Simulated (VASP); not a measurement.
# SiSbS3 (Pm-3m) in VASP: notebook

The runs below take SiSbS3 through single point, with PBE.

Program: VASP 6.6.1. These are calculated values, not measurements. Logs are shortened: lines on timing, memory, paths and dates and some standing lists are left out, and cuts for length are marked.

### Step 1. The cell of the first run

It takes space group Pm-3m (No. 221, cubic). Conventional cell: a = 4.588 Å, b = 4.588 Å, c = 4.588 Å, α = 90.00°, β = 90.00°, γ = 90.00°. Within 3.0 Å of Si (site symmetry m-3m) lie 6 S at 2.29 Å. Within 4.3 Å of Sb (site symmetry m-3m) lie 12 S at 3.24 Å and 8 Si at 3.97 Å. Within 3.0 Å of S (site symmetry 4/mmm) lie 2 Si at 2.29 Å.

The cell was generated, and may not be a known phase.

### Step 2. Single point, PBE

The input, INCAR:

```
  ALGO = Normal
  EDIFF = 1E-6
  ENCUT = 500
  GGA = PE
  GGA_COMPAT = False
  ISIF = 2
  ISMEAR = 0
  LASPH = True
  LCHARG = False
  LREAL = False
  LWAVE = False
  NBANDS = 22
  NELM = 120
  PREC = Accurate
  SIGMA = 0.2
```

The input, KPOINTS:

```
k-points
0
Gamma
  4 4 4
```

The input, POSCAR:

```
SiSbS3
1.0
    4.5875795776      0.0000000000      0.0000000000
    0.0000000000      4.5875795776      0.0000000000
    0.0000000000      0.0000000000      4.5875795776
Si Sb S
1 1 3
Direct
    0.0000000000      0.0000000000      0.0000000000
    0.5000000000      0.5000000000      0.5000000000
    0.5000000000      0.0000000000      0.0000000000
    0.0000000000      0.5000000000      0.0000000000
    0.0000000000      0.0000000000      0.5000000000
```

Potentials or basis: VASP PAW PBE potentials, release 64 (Si, Sb, S).

Run with:

```console
$ cat potpaw_PBE.64/Si/POTCAR potpaw_PBE.64/Sb/POTCAR potpaw_PBE.64/S/POTCAR > POTCAR
$ mpirun -np 1 vasp_std > vasp.out
```

OUTCAR:

```text
EDIFF = 1E-6
   ENCUT = 500
   GGA = PE
   ISIF = 2
   ISMEAR = 0
   LASPH = True
   LREAL = False
   NELM = 120
   PREC = Accurate

 ion  position               nearest neighbor table
   1  0.000  0.000  0.000-   3 2.29   4 2.29   5 2.29   5 2.29   4 2.29   3 2.29
   2  0.500  0.500  0.500-   3 3.24   4 3.24   5 3.24   3 3.24   4 3.24   3 3.24   5 3.24   3 3.24
                             4 3.24   5 3.24   4 3.24   5 3.24
   3  0.500  0.000  0.000-   1 2.29   1 2.29   2 3.24   2 3.24   2 3.24   2 3.24
   4  0.000  0.500  0.000-   1 2.29   1 2.29   2 3.24   2 3.24   2 3.24   2 3.24
   5  0.000  0.000  0.500-   1 2.29   1 2.29   2 3.24   2 3.24   2 3.24   2 3.24

  LATTYP: Found a simple cubic cell.
 ALAT       =     4.5875795776

  Lattice vectors:

 A1 = (   4.5875795776,   0.0000000000,   0.0000000000)
 A2 = (   0.0000000000,   4.5875795776,   0.0000000000)
 A3 = (   0.0000000000,   0.0000000000,   4.5875795776)

Analysis of symmetry for initial positions (statically):
=====================================================================
 Subroutine PRICEL returns:
 Original cell was already a primitive cell.

 Routine SETGRP: Setting up the symmetry group for a
 simple cubic supercell.

 Subroutine GETGRP returns: Found 48 space group operations
 (whereof 48 operations were pure point group operations)
 out of a pool of 48 trial point group operations.

The static configuration has the point symmetry O_h .

Analysis of symmetry for dynamics (positions and initial velocities):
=====================================================================
 Subroutine PRICEL returns:
 Original cell was already a primitive cell.

 Routine SETGRP: Setting up the symmetry group for a
 simple cubic supercell.

 Subroutine GETGRP returns: Found 48 space group operations
 (whereof 48 operations were pure point group operations)
 out of a pool of 48 trial point group operations.

The dynamic configuration has the point symmetry O_h .

 Subroutine INISYM returns: Found 48 space group operations
 (whereof 48 operations are pure point group operations),
 and found     1 'primitive' translations

----------------------------------------------------------------------------------------

                                     Primitive cell

  volume of cell :      96.5497

  direct lattice vectors                    reciprocal lattice vectors
     4.587579578  0.000000000  0.000000000     0.217979870  0.000000000  0.000000000
     0.000000000  4.587579578  0.000000000     0.000000000  0.217979870  0.000000000
     0.000000000  0.000000000  4.587579578     0.000000000  0.000000000  0.217979870

  length of vectors
     4.587579578  4.587579578  4.587579578     0.217979870  0.217979870  0.217979870

  position of ions in fractional coordinates (direct lattice)
     0.000000000  0.000000000  0.000000000
     0.500000000  0.500000000  0.500000000
     0.500000000  0.000000000  0.000000000
     0.000000000  0.500000000  0.000000000
     0.000000000  0.000000000  0.500000000

  ion indices of the primitive-cell ions
   primitive index   ion index
                 1           1
                 2           2
                 3           3
                 4           4
                 5           5

----------------------------------------------------------------------------------------

 KPOINTS: k-points

Automatic generation of k-mesh.
 Grid dimensions read from file:
 generate k-points for:    4    4    4

 Generating k-lattice:

  Cartesian coordinates                     Fractional coordinates (reciprocal lattice)
     0.054494968  0.000000000  0.000000000     0.250000000  0.000000000  0.000000000
     0.000000000  0.054494968  0.000000000     0.000000000  0.250000000  0.000000000
     0.000000000  0.000000000  0.054494968     0.000000000  0.000000000  0.250000000

  Length of vectors
     0.054494968  0.054494968  0.054494968

  Shift w.r.t. Gamma in fractional coordinates (k-lattice)
     0.000000000  0.000000000  0.000000000

 Subroutine IBZKPT returns following result:
 ===========================================

 Found     10 irreducible k-points:

 Following reciprocal coordinates:
            Coordinates               Weight
  0.000000  0.000000  0.000000      1.000000
  0.250000  0.000000  0.000000      6.000000
  0.500000  0.000000  0.000000      3.000000
  0.250000  0.250000  0.000000     12.000000
  0.500000  0.250000  0.000000     12.000000
  0.500000  0.500000  0.000000      3.000000
  0.250000  0.250000  0.250000      8.000000
  0.500000  0.250000  0.250000     12.000000
  0.500000  0.500000  0.250000      6.000000
  0.500000  0.500000  0.500000      1.000000
   k-points           NKPTS =     10   k-points in BZ     NKDIM =     10   number of bands    NBANDS=     22
   number of dos      NEDOS =    301   number of ions     NIONS =      5
   total plane-waves  NPLWV =  46656
   dimension x,y,z NGX =    36 NGY =   36 NGZ =   36
   dimension x,y,z NGXF=    72 NGYF=   72 NGZF=   72
   ions per type =               1   1   3
   NGX,Y,Z   is equivalent  to a cutoff of  13.05, 13.05, 13.05 a.u.
   NGXF,Y,Z  is equivalent  to a cutoff of  26.09, 26.09, 26.09 a.u.
 SYSTEM =  unknown system
   PREC   = accura    normal or accurate (medium, high low for compatibility)
   ISTART =      0    job   : 0-new  1-cont  2-samecut
   ICHARG =      2    charge: 1-file 2-atom 10-const
   ISPIN  =      1    spin polarized calculation?
   LNONCOLLINEAR =      F non collinear calculations
   LSORBIT =      F    spin-orbit coupling
   LASPH  =      T    aspherical Exc in radial PAW
   ENCUT  =  500.0 eV  36.75 Ry    6.06 a.u.   8.36  8.36  8.36*2*pi/ulx,y,z
   NELM   =    120;   NELMIN=  2; NELMDL= -5     # of ELM steps
   EDIFF  = 0.1E-05   stopping-criterion for ELM
   LREAL  =      F    real-space projection
   EDIFFG = 0.1E-04   stopping-criterion for IOM
   NSW    =      0    number of steps for IOM
   IBRION =     -1    ionic relax: 0-MD 1-quasi-New 2-CG
   NFREE  =      0    steps in history (QN), initial steepest desc. (CG)
   ISIF   =      2    stress and relaxation
   ISYM   =      2    0-nonsym 1-usesym 2-fastsym
   POTIM  = 0.5000    time-step for ionic-motion
   TEBEG  =    0.0;   TEEND  =   0.0 temperature during run
   PSTRESS=    0.0 pullay stress
   NELECT =      27.0000    total number of electrons
   NUPDOWN=      -1.0000    fix difference up-down
   EMIN   =  10.00;   EMAX   =-10.00  energy-range for DOS
   EFERMI =   0.00;   METHOD = LEGACY
   ISMEAR =     0;   SIGMA  =   0.20  broadening in eV -4-tet -1-fermi 0-gaus
   EFERMI_NEDOS =   21; number of points for ismear=-14 and -15
   IALGO  =     38    algorithm
   IMIX   =      4    mixing-type and parameters
     AMIX     =   0.40;   BMIX     =  1.00
     AMIX_MAG =   1.60;   BMIX_MAG =  1.00
  volume/ion in A,a.u.               =      19.31       130.31
  Fermi-wavevector in a.u.,A,eV,Ry     =   1.070564  2.023072 15.593725  1.146106
  Thomas-Fermi vector in A             =   2.206277
   LORBIT       =      0    0 simple, 1 ext, 2 COOP (PROOUT), +10 PAW based schemes
   GGA     = PE    functional components
   LHFCALC =     F    Hartree Fock is set to
   AEXX    =    0.0000 exact exchange contribution
   IVDW    =     0    specifies the selected vdW correction
   LEPSILON=     F    determine dielectric tensor
   LRPA    =     F    only Hartree local field effects (RPA)
 non-spin polarized calculation
 Gauss-broadening in eV      SIGMA  =   0.20
  energy-cutoff  :      500.00
  volume of cell :       96.55
 maximum number of plane-waves:      2469
 NGX is ok and might be reduce to    36
   NGX = 17   NGY = 17   NGZ = 17

 number of electron      26.9999992 magnetization

 Free energy of the ion-electron system (eV)
  ---------------------------------------------------
  ext. energy  EPLUGINS =         0.00000000
  ---------------------------------------------------
  free energy    TOTEN  =       -21.37206962 eV

  energy without entropy =      -21.32337840  energy(sigma->0) =      -21.34772401

 E-fermi :   7.1032     XC(G=0): -10.3162

 val. band max:        6.8362583302   @ k =   0.2500   0.0000   0.0000
 cond. band min:       7.1045746483   @ k =   0.5000   0.5000   0.0000
 fundamental gap:      0.2683163180
 Fermi energy:         7.1031916272

 k-point     1 :       0.0000    0.0000    0.0000
  band No.  band energies     occupation
      1      -8.5338      2.00000
      2      -4.8920      2.00000
      3      -4.8920      2.00000
      4      -1.7241      2.00000
      5       0.1504      2.00000
      6       0.1504      2.00000
[... 14 lines left out ...]
     21      11.6541      0.00000
     22      11.6541      0.00000

 k-point     2 :       0.2500    0.0000    0.0000
  band No.  band energies     occupation
      1      -8.2293      2.00000
      2      -5.5547      2.00000
      3      -4.8664      2.00000
      4      -1.9675      2.00000
      5       0.3742      2.00000
      6       0.3742      2.00000
[... 14 lines left out ...]
     21      12.8738      0.00000
     22      12.9223      0.00000

 k-point     3 :       0.5000    0.0000    0.0000
  band No.  band energies     occupation
      1      -7.7119      2.00000
      2      -6.4105      2.00000
      3      -4.8405      2.00000
      4      -1.8502      2.00000
      5       0.5135      2.00000
      6       0.6668      2.00000
[... 14 lines left out ...]
     21      14.7702      0.00000
     22      15.5522      0.00000
[... 126 lines left out ...]
 k-point     9 :       0.5000    0.5000    0.2500
  band No.  band energies     occupation
      1      -6.4598      2.00000
      2      -6.0615      2.00000
      3      -6.0615      2.00000
      4      -2.7884      2.00000
      5      -2.2623      2.00000
      6       1.9809      2.00000
[... 14 lines left out ...]
     21      15.5787      0.00000
     22      15.6335      0.00000

 k-point    10 :       0.5000    0.5000    0.5000
  band No.  band energies     occupation
      1      -5.9893      2.00000
      2      -5.9893      2.00000
      3      -5.9893      2.00000
      4      -3.9210      2.00000
      5      -1.9261      2.00000
      6       1.2908      2.00000
[... 14 lines left out ...]
     21      14.3802      0.00000
     22      14.3802      0.00000

------------------------ aborting loop because EDIFF is reached ----------------------------------------

  FORCE on cell =-STRESS in cart. coord.  units (eV):
  Direction    XX          YY          ZZ          XY          YZ          ZX
  --------------------------------------------------------------------------------------
  -------------------------------------------------------------------------------------
  Total       -0.3886078     -0.3886078     -0.3886078      0.0000000     -0.0000000     -0.0000000
  in kB       -6.4486862     -6.4486862     -6.4486862      0.0000000     -0.0000000     -0.0000000
  external PRESSURE =      -6.4486862 kB  Pullay stress =       0.0000000 kB

 VOLUME and BASIS-vectors are now :
 -----------------------------------------------------------------------------
  energy-cutoff  :      500.00
  volume of cell :       96.55
      direct lattice vectors                 reciprocal lattice vectors
     4.587579578  0.000000000  0.000000000     0.217979870  0.000000000  0.000000000
     0.000000000  4.587579578  0.000000000     0.000000000  0.217979870  0.000000000
     0.000000000  0.000000000  4.587579578     0.000000000  0.000000000  0.217979870

 POSITION                                       TOTAL-FORCE (eV/Angst)
 -----------------------------------------------------------------------------------
      0.00000      0.00000      0.00000         0.000000      0.000000      0.000000
      2.29379      2.29379      2.29379         0.000000      0.000000      0.000000
      2.29379      0.00000      0.00000         0.000000      0.000000      0.000000
      0.00000      2.29379      0.00000         0.000000      0.000000      0.000000
      0.00000      0.00000      2.29379         0.000000      0.000000      0.000000
 -----------------------------------------------------------------------------------
    total drift:                               -0.000000      0.000000     -0.000000

  FREE ENERGIE OF THE ION-ELECTRON SYSTEM (eV)
  ---------------------------------------------------
  free  energy   TOTEN  =       -21.3720696204 eV

  energy  without entropy=      -21.3233783991  energy(sigma->0) =      -21.34772401
```

Run time: 13 s. Hardware: 1 thread of Intel Xeon (Emerald Rapids), shared host; peak memory 0.21 GiB.

What came out:

* Free energy: -21.3721 eV
* Pressure: -0.6 GPa
* Band gap on the k mesh: zero (an odd number of electrons rules out a gap without spin polarisation)

Levels at points of the mesh, in eV from the Fermi level:
```tsv
k point	band 11	band 12	band 13	band 14	band 15	band 16
(0.00, 0.00, 0.00)	-2.29	-1.61	-1.61	-1.61	2.59	2.59
(0.50, 0.00, 0.00)	-1.90	-1.43	-1.43	-1.10	1.27	1.27
(0.50, 0.50, 0.00)	-2.80	-2.23	-0.72	0.00	1.03	1.03
(0.50, 0.50, 0.50)	0.04	0.04	0.04	2.14	2.14	2.14
```

Caveat: spin-orbit coupling is left out, which moves the levels of the heavy elements; an odd number of electrons without spin polarisation forces a metal; a magnetic or distorted state may lie lower.

### Step 3. Single point, PBE

This run uses another cell than the first one, of 19.17 Å³/atom.

The input, INCAR:

```
PREC = Accurate ; ENCUT = 500
EDIFF = 1E-6 ; ISMEAR = 0
SIGMA = 0.2 ; LREAL = F
LASPH = T ; NELM = 120
ALGO = Normal ; ISIF = 2
LWAVE = F ; LCHARG = F
GGA = PE ; NBANDS = 22
GGA_COMPAT = F
```

The input, KPOINTS:

```
regular mesh
0
Gamma
  4 4 4
```

The input, POSCAR:

```
SiSbS3
1.0
    4.5766397168      0.0000000000      0.0000000000
    0.0000000000      4.5766397168      0.0000000000
    0.0000000000      0.0000000000      4.5766397168
Si Sb S
1 1 3
Direct
    0.5000000000      0.5000000000      0.5000000000
    0.0000000000      0.0000000000      0.0000000000
    0.0000000000      0.5000000000      0.5000000000
    0.5000000000      0.0000000000      0.5000000000
    0.5000000000      0.5000000000      0.0000000000
```

Potentials or basis: VASP PAW PBE potentials, release 64 (Si, Sb, S).

Run with:

```console
$ cat potpaw_PBE.64/Si/POTCAR potpaw_PBE.64/Sb/POTCAR potpaw_PBE.64/S/POTCAR > POTCAR
$ mpirun -np 1 vasp_std > vasp.out
```

It took 13 s on 1 thread of Intel Xeon 8481C, shared host; peak memory 0.21 GiB.

The run converged. Its results:

* Free energy: -21.3735 eV
* Pressure: -0.1 GPa
* Band gap on the k mesh: zero (an odd number of electrons rules out a gap without spin polarisation)

Levels at points of the mesh, in eV from the Fermi level:
| k point | band 10 | band 11 | band 12 | band 13 | band 14 | band 15 | band 16 | band 17 |
| --- | --- | --- | --- | --- | --- | --- | --- | --- |
| (0.00, 0.00, 0.00) | -2.31 | -2.31 | -1.63 | -1.63 | -1.63 | 2.62 | 2.62 | 2.62 |
| (0.50, 0.00, 0.00) | -2.40 | -1.90 | -1.44 | -1.44 | -1.11 | 1.28 | 1.28 | 2.01 |
| (0.50, 0.50, 0.00) | -2.84 | -2.84 | -2.25 | -0.73 | 0.00 | 1.04 | 1.04 | 3.22 |
| (0.50, 0.50, 0.50) | -2.20 | 0.04 | 0.04 | 0.04 | 2.15 | 2.15 | 2.15 | 2.62 |

Caveat: spin-orbit coupling is left out, which moves the levels of the heavy elements; an odd number of electrons without spin polarisation forces a metal; a magnetic or distorted state may lie lower.

The gap in the log of VASP goes by the Fermi energy; the results here count the filled bands.